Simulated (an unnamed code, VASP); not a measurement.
# P in VASP and in the unnamed code

Contents of INCAR:

```
SYSTEM = P
PREC     = Accurate       ! precision mode
ENCUT    = 600            ! plane-wave cutoff, eV
EDIFF    = 1E-6           ! SCF threshold, eV
ISMEAR   = 0              ! smearing method
SIGMA    = 0.1            ! smearing width, eV
LREAL    = .False.        ! projectors in reciprocal space
LASPH    = .True.         ! aspherical terms in the spheres
NELM     = 60             ! most SCF steps
ALGO     = Normal         ! electronic algorithm
ISIF     = 3              ! what is computed and relaxed
LWAVE    = .False.        ! write WAVECAR
LCHARG   = .False.        ! write CHGCAR
GGA      = PE             ! functional
IBRION   = 2              ! ionic algorithm
NSW      = 90             ! ionic steps
EDIFFG   = -0.04          ! ionic threshold
```

Contents of KPOINTS:

```
Automatic mesh
0
Gamma
  6 6 4
  0 0 0
```

POSCAR

```
P
1.0
    4.9254594400      0.0000000000      0.0000000000
   -2.4627297200      4.2655730000      0.0000000000
    0.0000000000      0.0000000000      4.6630657300
P
6
Direct
    0.2340405300      0.4680810500      0.2500000000
    0.5319189500      0.7659594700      0.5833333300
    0.2340405300      0.7659594700      0.9166666700
    0.7659594700      0.5319189500      0.7500000000
    0.4680810500      0.2340405300      0.0833333300
    0.7659594700      0.2340405300      0.4166666700
```

Input for the unnamed code:

```yaml
crystal:
  lattice:
    - [4.92545944, 0.0, 0.0]
    - [-2.46272972, 4.265573, 0.0]
    - [0.0, 0.0, 4.66306573]
  atoms:
    - { symbol: P, position: [0.23404053, 0.46808105, 0.25] }
    - { symbol: P, position: [0.53191895, 0.76595947, 0.58333333] }
    - { symbol: P, position: [0.23404053, 0.76595947, 0.91666667] }
    - { symbol: P, position: [0.76595947, 0.53191895, 0.75] }
    - { symbol: P, position: [0.46808105, 0.23404053, 0.08333333] }
    - { symbol: P, position: [0.76595947, 0.23404053, 0.41666667] }
basis:
  ecutwfc: 420
kpoints:
  mp_grid: { grid: [6, 6, 4] }
hamiltonian:
  xc: pbe
scf:
  occupations: { method: gaussian, width: 0.1 }
  lower_state_search: "off"
output:
  forces: true
  stress: true
  eigenvalues: true
relax:
  adjacent_minimum: "off"
  f_tol: 0.04
  max_steps: 70
  cell: { stress_tol: 0.4 }
```

Alike in both runs: task relaxation of cell and atoms; functional PBE; k mesh 6 × 6 × 4; occupations gaussian, width 0.1 eV; no spin polarisation.

|  | VASP | unnamed code |
| --- | --- | --- |
| version | VASP 6.6.1 | unnamed code |
| potentials or method | VASP PAW PBE potentials, release 64 (P), cutoff 600 eV | scalar-relativistic, plane waves, PAW |
| valence electrons in the cell | 30 | 30 |

```tsv
	VASP	unnamed code	unnamed code less VASP
gap on the k mesh at the Fermi level, each at its own relaxed structure (eV)	none	none	-
relaxed volume (Å³/atom)	24.34	24.36	+0.016
relaxed cell length with the largest relative difference (Å)	4.870	4.901	+0.0304
```

A gap of «none» marks a metal or a gap that the smearing closes.

Noted on VASP's run: the volume moved by over 15 %.

Cost of the runs:

- unnamed code: 66 s of wall time on 1 thread of an Arm Neoverse V1, started by `dft run input.yaml --threads 1 --pin off --max-ram 2560MiB --backend cpu --events-out ev --progress --plain --runs-dir out`.

Each time is that of a single run on a shared host, so it is rough. The unnamed code's time covers its whole relaxation, of 11 steps. The unnamed code was a development build. These times show the scale of the cost.
